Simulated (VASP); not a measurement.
# Sn (Fd-3m) in VASP: further runs

The runs below take Sn through single point, relaxation of volume and atoms at fixed shape, with r2SCAN.

All numbers are computed with VASP 6.6.1; they aren't measurements. Logs are shortened: lines on timing, memory, paths and dates and some standing lists are left out, and cuts for length are marked.

### Step 1. The cell of the first run

Symmetry: Fd-3m, No. 227, cubic system. Conventional cell: a = 6.570 Å, b = 6.570 Å, c = 6.570 Å, α = 90.00°, β = 90.00°, γ = 90.00°. Sn (site symmetry -43m) has 4 Sn at 2.84 Å within 3.7 Å.

This isn't the form of Sn at room conditions, which is tetragonal (white tin).

### Step 2. Single point, r2SCAN

Contents of POSCAR:

```
Sn
1.0
    0.0000000000      3.2850271305      3.2850271305
    3.2850271305      0.0000000000      3.2850271305
    3.2850271305      3.2850271305      0.0000000000
Sn
2
Direct
    0.0000000000      0.0000000000      0.0000000000
    0.2500000000      0.2500000000      0.2500000000
```

Contents of INCAR.step1:

```
PREC     = Accurate       # precision mode
ENCUT    = 520            # plane-wave cutoff, eV
ISMEAR   = -1             # smearing method
SIGMA    = 0.05           # smearing width, eV
LREAL    = F              # projectors in reciprocal space
LASPH    = T              # aspherical terms in the spheres
NELM     = 60             # most SCF steps
NBANDS   = 21             # bands
GGA      = PE             # functional
ALGO     = Normal         # electronic algorithm
EDIFF    = 1E-4           # SCF threshold, eV
LWAVE    = T              # write WAVECAR
LCHARG   = F              # write CHGCAR
```

Contents of INCAR.step2:

```
PREC     = Accurate       # precision mode
ENCUT    = 520            # plane-wave cutoff, eV
EDIFF    = 1E-6           # SCF threshold, eV
ISMEAR   = -1             # smearing method
SIGMA    = 0.05           # smearing width, eV
LREAL    = F              # projectors in reciprocal space
LASPH    = T              # aspherical terms in the spheres
NELM     = 60             # most SCF steps
ALGO     = Normal         # electronic algorithm
ISIF     = 2              # what is computed and relaxed
LWAVE    = F              # write WAVECAR
LCHARG   = F              # write CHGCAR
METAGGA  = R2SCAN         # meta-GGA
LMIXTAU  = T            
NBANDS   = 21             # bands
ISTART   = 1
```

Contents of KPOINTS:

```
regular mesh
0
Gamma
  6 6 6
```

Potentials or basis: VASP PAW PBE potentials, release 64 (Sn_d).

Launch:

```console
$ cat potpaw_PBE.64/Sn_d/POTCAR > POTCAR
$ cp INCAR.step1 INCAR
$ mpirun -np 1 vasp_std > vasp.out
$ cp INCAR.step2 INCAR
$ mpirun -np 1 vasp_std > vasp.out
```

OUTCAR:

```text
PREC = Accurate
   ENCUT = 520
   EDIFF = 1E-6
   ISMEAR = -1
   LREAL = F
   LASPH = T
   NELM = 60
   ISIF = 2
   METAGGA = R2SCAN
   ISTART = 1

 ion  position               nearest neighbor table
   1  0.000  0.000  0.000-   2 2.84   2 2.84   2 2.84   2 2.84
   2  0.250  0.250  0.250-   1 2.84   1 2.84   1 2.84   1 2.84

  LATTYP: Found a face centered cubic cell.
 ALAT       =     6.5700542610

  Lattice vectors:

 A1 = (   0.0000000000,   3.2850271305,   3.2850271305)
 A2 = (   3.2850271305,   0.0000000000,   3.2850271305)
 A3 = (   3.2850271305,   3.2850271305,   0.0000000000)

Analysis of symmetry for initial positions (statically):
=====================================================================
 Subroutine PRICEL returns:
 Original cell was already a primitive cell.

 Routine SETGRP: Setting up the symmetry group for a
 face centered cubic supercell.

 Subroutine GETGRP returns: Found 48 space group operations
 (whereof 24 operations were pure point group operations)
 out of a pool of 48 trial point group operations.

The static configuration has the point symmetry T_d .
 The point group associated with its full space group is O_h .

Analysis of symmetry for dynamics (positions and initial velocities):
=====================================================================
 Subroutine PRICEL returns:
 Original cell was already a primitive cell.

 Routine SETGRP: Setting up the symmetry group for a
 face centered cubic supercell.

 Subroutine GETGRP returns: Found 48 space group operations
 (whereof 24 operations were pure point group operations)
 out of a pool of 48 trial point group operations.

The dynamic configuration has the point symmetry T_d .
 The point group associated with its full space group is O_h .

 Subroutine INISYM returns: Found 48 space group operations
 (whereof 24 operations are pure point group operations),
 and found     1 'primitive' translations

----------------------------------------------------------------------------------------

                                     Primitive cell

  volume of cell :      70.9001

  direct lattice vectors                    reciprocal lattice vectors
     0.000000000  3.285027131  3.285027131    -0.152205744  0.152205744  0.152205744
     3.285027131  0.000000000  3.285027131     0.152205744 -0.152205744  0.152205744
     3.285027131  3.285027131  0.000000000     0.152205744  0.152205744 -0.152205744

  length of vectors
     4.645729921  4.645729921  4.645729921     0.263628083  0.263628083  0.263628083

  position of ions in fractional coordinates (direct lattice)
     0.000000000  0.000000000  0.000000000
     0.250000000  0.250000000  0.250000000

  ion indices of the primitive-cell ions
   primitive index   ion index
                 1           1
                 2           2

----------------------------------------------------------------------------------------

 KPOINTS: regular mesh

Automatic generation of k-mesh.
 Grid dimensions read from file:
 generate k-points for:    6    6    6

 Generating k-lattice:

  Cartesian coordinates                     Fractional coordinates (reciprocal lattice)
    -0.025367624  0.025367624  0.025367624     0.166666667  0.000000000  0.000000000
     0.025367624 -0.025367624  0.025367624     0.000000000  0.166666667  0.000000000
     0.025367624  0.025367624 -0.025367624     0.000000000  0.000000000  0.166666667

  Length of vectors
     0.043938014  0.043938014  0.043938014

  Shift w.r.t. Gamma in fractional coordinates (k-lattice)
     0.000000000  0.000000000  0.000000000

 Subroutine IBZKPT returns following result:
 ===========================================

 Found     16 irreducible k-points:

 Following reciprocal coordinates:
            Coordinates               Weight
  0.000000  0.000000  0.000000      1.000000
  0.166667  0.000000  0.000000      8.000000
  0.333333  0.000000  0.000000      8.000000
  0.500000  0.000000  0.000000      4.000000
  0.166667  0.166667  0.000000      6.000000
  0.333333  0.166667  0.000000     24.000000
[... 8 lines left out ...]
 -0.333333  0.333333  0.166667     24.000000
 -0.333333  0.500000  0.166667     12.000000
   k-points           NKPTS =     16   k-points in BZ     NKDIM =     16   number of bands    NBANDS=     21
   number of dos      NEDOS =    301   number of ions     NIONS =      2
   total plane-waves  NPLWV =  46656
   dimension x,y,z NGX =    36 NGY =   36 NGZ =   36
   dimension x,y,z NGXF=    72 NGYF=   72 NGZF=   72
   ions per type =               2
   NGX,Y,Z   is equivalent  to a cutoff of  12.88, 12.88, 12.88 a.u.
   NGXF,Y,Z  is equivalent  to a cutoff of  25.76, 25.76, 25.76 a.u.
 SYSTEM =  unknown system
   PREC   = accura    normal or accurate (medium, high low for compatibility)
   ISTART =      1    job   : 0-new  1-cont  2-samecut
   ICHARG =      0    charge: 1-file 2-atom 10-const
   ISPIN  =      1    spin polarized calculation?
   LNONCOLLINEAR =      F non collinear calculations
   LSORBIT =      F    spin-orbit coupling
   LASPH  =      T    aspherical Exc in radial PAW
   ENCUT  =  520.0 eV  38.22 Ry    6.18 a.u.   8.64  8.64  8.64*2*pi/ulx,y,z
   NELM   =     60;   NELMIN=  2; NELMDL=  0     # of ELM steps
   EDIFF  = 0.1E-05   stopping-criterion for ELM
   LREAL  =      F    real-space projection
   EDIFFG = 0.1E-04   stopping-criterion for IOM
   NSW    =      0    number of steps for IOM
   IBRION =     -1    ionic relax: 0-MD 1-quasi-New 2-CG
   NFREE  =      0    steps in history (QN), initial steepest desc. (CG)
   ISIF   =      2    stress and relaxation
   ISYM   =      2    0-nonsym 1-usesym 2-fastsym
   POTIM  = 0.5000    time-step for ionic-motion
   TEBEG  =    0.0;   TEEND  =   0.0 temperature during run
   PSTRESS=    0.0 pullay stress
   NELECT =      28.0000    total number of electrons
   NUPDOWN=      -1.0000    fix difference up-down
   EMIN   =  10.00;   EMAX   =-10.00  energy-range for DOS
   EFERMI =   0.00;   METHOD = LEGACY
   ISMEAR =    -1;   SIGMA  =   0.05  broadening in eV -4-tet -1-fermi 0-gaus
   EFERMI_NEDOS =   21; number of points for ismear=-14 and -15
   IALGO  =     38    algorithm
   IMIX   =      4    mixing-type and parameters
     AMIX     =   0.40;   BMIX     =  1.00
     AMIX_MAG =   1.60;   BMIX_MAG =  1.00
  volume/ion in A,a.u.               =      35.45       239.23
  Fermi-wavevector in a.u.,A,eV,Ry     =   1.201098  2.269747 19.628269  1.442637
  Thomas-Fermi vector in A             =   2.336916
   LORBIT       =      0    0 simple, 1 ext, 2 COOP (PROOUT), +10 PAW based schemes
   METAGGA = R2SCAN    functional components
   LHFCALC =     F    Hartree Fock is set to
   AEXX    =    0.0000 exact exchange contribution
   IVDW    =     0    specifies the selected vdW correction
   LEPSILON=     F    determine dielectric tensor
   LRPA    =     F    only Hartree local field effects (RPA)
 non-spin polarized calculation
  energy-cutoff  :      520.00
  volume of cell :       70.90
 maximum number of plane-waves:      1932
 NGX is ok and might be reduce to    36

 number of electron      27.9999984 magnetization

 Free energy of the ion-electron system (eV)
  ---------------------------------------------------
  ext. energy  EPLUGINS =         0.00000000
  ---------------------------------------------------
  free energy    TOTEN  =       -49.46426684 eV

  energy without entropy =      -49.46226803  energy(sigma->0) =      -49.46326743

 E-fermi :   5.1824     XC(G=0):  -9.4139

 val. band max:        4.7592962620   @ k =   0.1667   0.0000   0.0000
 cond. band min:       5.2019198743   @ k =   0.0000   0.0000   0.0000
 fundamental gap:      0.4426236123
 Fermi energy:         5.1823592455

 k-point     1 :       0.0000    0.0000    0.0000
  band No.  band energies     occupation
      1     -17.1318      2.00000
      2     -17.1318      2.00000
      3     -17.1318      2.00000
      4     -17.0705      2.00000
      5     -17.0705      2.00000
      6     -16.7766      2.00000
[... 13 lines left out ...]
     20      13.3703      0.00000
     21      13.3703      0.00000

 k-point     2 :       0.1667    0.0000    0.0000
  band No.  band energies     occupation
      1     -17.1472      2.00000
      2     -17.1472      2.00000
      3     -17.1257      2.00000
      4     -17.0478      2.00000
      5     -17.0478      2.00000
      6     -16.8020      2.00000
[... 13 lines left out ...]
     20      12.3819      0.00000
     21      12.3819      0.00000

 k-point     3 :       0.3333    0.0000    0.0000
  band No.  band energies     occupation
      1     -17.1626      2.00000
      2     -17.1626      2.00000
      3     -17.1129      2.00000
      4     -17.0204      2.00000
      5     -17.0204      2.00000
      6     -16.8230      2.00000
[... 13 lines left out ...]
     20      12.8032      0.00000
     21      12.8032      0.00000

 k-point     4 :       0.5000    0.0000    0.0000
  band No.  band energies     occupation
      1     -17.1669      2.00000
      2     -17.1669      2.00000
      3     -17.1061      2.00000
      4     -17.0118      2.00000
      5     -17.0118      2.00000
      6     -16.8284      2.00000
[... 13 lines left out ...]
     20      14.3260      0.00000
     21      14.3648      0.00000

 k-point     5 :       0.1667    0.1667    0.0000
  band No.  band energies     occupation
      1     -17.1459      2.00000
      2     -17.1459      2.00000
      3     -17.1395      2.00000
      4     -17.0492      2.00000
      5     -17.0221      2.00000
      6     -16.8484      2.00000
[... 13 lines left out ...]
     20      12.1039      0.00000
     21      13.6943      0.00000

 k-point     6 :       0.3333    0.1667    0.0000
  band No.  band energies     occupation
      1     -17.1724      2.00000
      2     -17.1609      2.00000
      3     -17.1135      2.00000
      4     -17.0210      2.00000
      5     -16.9867      2.00000
      6     -16.8842      2.00000
[... 13 lines left out ...]
     20      13.2090      0.00000
     21      13.8184      0.00000

 k-point     7 :       0.5000    0.1667    0.0000
  band No.  band energies     occupation
      1     -17.1889      2.00000
      2     -17.1720      2.00000
      3     -17.0809      2.00000
      4     -16.9942      2.00000
      5     -16.9838      2.00000
      6     -16.8790      2.00000
[... 13 lines left out ...]
     20      14.2069      0.00000
     21      14.4267      0.00000
[... 99 lines left out ...]
      1     -17.2040      2.00000
      2     -17.1816      2.00000
      3     -17.0498      2.00000
      4     -16.9512      2.00000
      5     -16.9421      2.00000
      6     -16.9247      2.00000
[... 13 lines left out ...]
     20      12.8357      0.00000
     21      16.1964      0.00000

 k-point    13 :       0.5000    0.5000    0.0000
  band No.  band energies     occupation
      1     -17.1817      2.00000
      2     -17.1817      2.00000
      3     -17.0497      2.00000
      4     -17.0496      2.00000
      5     -16.9140      2.00000
      6     -16.9140      2.00000
[... 13 lines left out ...]
     20      14.7571      0.00000
     21      15.9279      0.00000

 k-point    14 :       0.5000    0.3333    0.1667
  band No.  band energies     occupation
      1     -17.1875      2.00000
      2     -17.1818      2.00000
      3     -17.0737      2.00000
      4     -16.9923      2.00000
      5     -16.9477      2.00000
      6     -16.9228      2.00000
[... 13 lines left out ...]
     20      13.5045      0.00000
     21      15.3071      0.00000

 k-point    15 :      -0.3333    0.3333    0.1667
  band No.  band energies     occupation
      1     -17.2007      2.00000
      2     -17.1866      2.00000
      3     -17.0420      2.00000
      4     -16.9671      2.00000
      5     -16.9384      2.00000
      6     -16.9276      2.00000
[... 13 lines left out ...]
     20      14.8610      0.00000
     21      15.2404      0.00000

 k-point    16 :      -0.3333    0.5000    0.1667
  band No.  band energies     occupation
      1     -17.1948      2.00000
      2     -17.1948      2.00000
      3     -17.0112      2.00000
      4     -17.0112      2.00000
      5     -16.9184      2.00000
      6     -16.9184      2.00000
[... 13 lines left out ...]
     20      14.4845      0.00000
     21      15.7793      0.00000

------------------------ aborting loop because EDIFF is reached ----------------------------------------

  FORCE on cell =-STRESS in cart. coord.  units (eV):
  Direction    XX          YY          ZZ          XY          YZ          ZX
  --------------------------------------------------------------------------------------
  -------------------------------------------------------------------------------------
  Total       -0.0239986     -0.0239986     -0.0239986     -0.0000000      0.0000000      0.0000000
  in kB       -0.5423123     -0.5423123     -0.5423123     -0.0000000      0.0000000      0.0000000
  external PRESSURE =      -0.5423123 kB  Pullay stress =       0.0000000 kB

 VOLUME and BASIS-vectors are now :
 -----------------------------------------------------------------------------
  energy-cutoff  :      520.00
  volume of cell :       70.90
      direct lattice vectors                 reciprocal lattice vectors
     0.000000000  3.285027131  3.285027131    -0.152205744  0.152205744  0.152205744
     3.285027131  0.000000000  3.285027131     0.152205744 -0.152205744  0.152205744
     3.285027131  3.285027131  0.000000000     0.152205744  0.152205744 -0.152205744

 POSITION                                       TOTAL-FORCE (eV/Angst)
 -----------------------------------------------------------------------------------
      0.00000      0.00000      0.00000         0.000000     -0.000000      0.000000
      1.64251      1.64251      1.64251        -0.000000      0.000000     -0.000000
 -----------------------------------------------------------------------------------
    total drift:                                0.000000      0.000000      0.000000

  FREE ENERGIE OF THE ION-ELECTRON SYSTEM (eV)
  ---------------------------------------------------
  free  energy   TOTEN  =       -49.4642668383 eV

  energy  without entropy=      -49.4622680282  energy(sigma->0) =      -49.46326743
```

It took 74 s on 1 thread of Intel Xeon Platinum 8259CL at 2.50GHz (Skylake/Cascade Lake), shared host; peak memory 0.21 GiB.

Results:

| Item | Value |
| --- | --- |
| Free energy | -49.4643 eV |
| Pressure | -0.1 GPa |
| Band gap on the k mesh | zero (filled and empty bands touch) |

Caveat: the PAW data sets were made with another functional, which shifts forces and pressure a little; spin-orbit coupling is left out, which moves the levels of the heavy elements.

### Step 3. Relaxation of volume and atoms at fixed shape, r2SCAN

This run uses another cell than the first one, of 33.80 Å³/atom.

Contents of POSCAR:

```
Sn
1.0
    0.0000000000      3.2333428000      3.2333428000
    3.2333428000      0.0000000000      3.2333428000
    3.2333428000      3.2333428000      0.0000000000
Sn
2
Direct
    0.0000000000      0.0000000000      0.0000000000
    0.2500000000      0.2500000000      0.2500000000
```

Contents of INCAR.step1:

```
SYSTEM = Sn
  ALGO = Normal
  EDIFF = 1E-4
  ENCUT = 600
  GGA = PE
  ISMEAR = -1
  LASPH = .True.
  LCHARG = .False.
  LREAL = .False.
  LWAVE = .True.
  NELM = 60
  PREC = Accurate
  SIGMA = 0.05
```

Contents of INCAR.step2:

```
SYSTEM = Sn
  ALGO = Normal
  EDIFF = 1E-7
  EDIFFG = -0.01
  ENCUT = 600
  IBRION = 2
  ISIF = 8
  ISMEAR = -1
  ISTART = 1
  LASPH = .True.
  LCHARG = .False.
  LMIXTAU = .True.
  LREAL = .False.
  LWAVE = .False.
  METAGGA = R2SCAN
  NELM = 60
  NSW = 60
  PREC = Accurate
  SIGMA = 0.05
```

Contents of KPOINTS:

```
k-points
0
Gamma
  6 6 6
  0 0 0
```

Potentials or basis: VASP PAW PBE potentials, release 64 (Sn_d).

Launch:

```console
$ cat potpaw_PBE.64/Sn_d/POTCAR > POTCAR
$ cp INCAR.step1 INCAR
$ mpirun -np 1 vasp_std > vasp.out
$ cp INCAR.step2 INCAR
$ mpirun -np 1 vasp_std > vasp.out
```

Run time: 4.8 min. Hardware: 1 thread of Intel Xeon Platinum 8259CL at 2.50GHz (Skylake/Cascade Lake), shared host; peak memory 0.27 GiB.

The run converged. Its results:

```
Free energy                           : -49.4656 eV
Relaxed volume                        : 35.44 Å³/atom
Relaxed cell                          : a = 4.645 Å, b = 4.645 Å, c = 4.645 Å, α = 60.00°, β = 60.00°, γ = 60.00°
Space group after relaxing (to 0.1 Å) : Fd-3m (No. 227)
Energy gained by relaxing             : 11.2 meV/atom
Ionic steps                           : 3
Pressure after relaxing               : 0.0 GPa
Band gap on the k mesh                : zero (filled and empty bands touch)
```

Step by step:
| step | energy change (eV) | largest force (eV/Å) | pressure (GPa) | volume (Å³) |
| --- | --- | --- | --- | --- |
| 1 | 0.0000 | 0.0000 | 2.29 | 67.61 |
| 2 | -0.0179 | 0.0000 | -0.88 | 72.44 |
| 3 | -0.0223 | 0.0000 | 0.00 | 70.88 |

Final structure:
```xyz
2
Lattice="0.0000 3.2847 3.2847 3.2847 0.0000 3.2847 3.2847 3.2847 0.0000" Properties=species:S:1:pos:R:3 pbc="T T T"
Sn    0.0000    0.0000    0.0000
Sn    1.6423    1.6423    1.6423
```

Levels at points of the mesh, in eV from the Fermi level:
```
           k point  band 11  band 12  band 13  band 14  band 15  band 16  band 17  band 18
(0.00, 0.00, 0.00)   -10.87    -0.61     0.02     0.02     0.02     2.23     2.23     2.23
(0.50, 0.00, 0.00)    -9.22    -6.44    -1.20    -1.20     0.08     3.36     3.36     5.97
(0.50, 0.50, 0.00)    -7.72    -7.72    -2.54    -2.54     0.97     0.97     7.93     7.93
```

Caveat: the PAW data sets were made with another functional, which shifts forces and pressure a little; spin-orbit coupling is left out, which moves the levels of the heavy elements.

The gap in the log of VASP goes by the Fermi energy; the results here count the filled bands.